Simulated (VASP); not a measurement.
Set up this calculation in VASP 6.6.1, as the native input.

```yaml
Task: single point
Functional: r2SCAN
Potentials_or_basis: VASP PAW PBE potentials, release 64 (Ga_d, Sb)
Cutoff: 550 eV
k_mesh: 4 × 4 × 4
Occupations: gaussian, width 0.01 eV
Spin: no spin polarisation
Dipole_correction: no
Further_INCAR_settings: ALGO = Normal; EDIFF = 1e-06; NBANDS = 16
```

GaSb:

```xyz
2
Lattice="0.0000 3.0590 3.0590 3.0590 0.0000 3.0590 3.0590 3.0590 0.0000" Properties=species:S:1:pos:R:3 pbc="T T T"
Ga    0.0000    0.0000    0.0000
Sb    1.5601    1.5601    1.5295
```

The input as run:

POSCAR

```
GaSb
1.0
    0.0000000000      3.0590000000      3.0590000000
    3.0590000000      0.0000000000      3.0590000000
    3.0590000000      3.0590000000      0.0000000000
Ga Sb
1 1
Direct
    0.0000000000      0.0000000000      0.0000000000
    0.2500000000      0.2500000000      0.2600000000
```

INCAR.step1

```
PREC = Accurate
ENCUT = 550
ISMEAR = 0
SIGMA = 0.01
LREAL = F
LASPH = T
NELM = 120
NBANDS = 16
GGA = PE
ALGO = Normal
EDIFF = 1E-5
LWAVE = T
LCHARG = F
GGA_COMPAT = F
```

INCAR.step2

```
PREC = Accurate
ENCUT = 550
EDIFF = 1E-6
ISMEAR = 0
SIGMA = 0.01
LREAL = F
LASPH = T
NELM = 120
ALGO = Normal
ISIF = 2
LWAVE = F
LCHARG = T
METAGGA = R2SCAN
LMIXTAU = T
LELF = T
LVHAR = T
NBANDS = 16
ISTART = 1
GGA_COMPAT = F
```

KPOINTS

```
regular mesh
0
Gamma
  4 4 4
```

Potentials or basis: VASP PAW PBE potentials, release 64 (Ga_d, Sb).

Command:

```console
$ cat potpaw_PBE.64/Ga_d/POTCAR potpaw_PBE.64/Sb/POTCAR > POTCAR
$ cp INCAR.step1 INCAR
$ mpirun -np 1 vasp_std > vasp.out
$ cp INCAR.step2 INCAR
$ mpirun -np 1 vasp_std > vasp.out
```

It gave:

| Item | Value |
| --- | --- |
| Pressure | 0.7 GPa |
| Largest force | 0.372 eV/Å |
| Band gap on the k mesh | 0.31 eV |

Caveat: the k points lie up to 0.44 Å⁻¹ apart; semilocal functionals underestimate gaps, and a narrow one can read as zero; the PAW data sets were made with another functional, which shifts forces and pressure a little; spin-orbit coupling is left out, which moves the levels of the heavy elements.

Wall time 110 s on 1 thread of AMD EPYC 7R13 Processor (Zen 3), with other jobs on the host, peak memory 0.19 GiB.
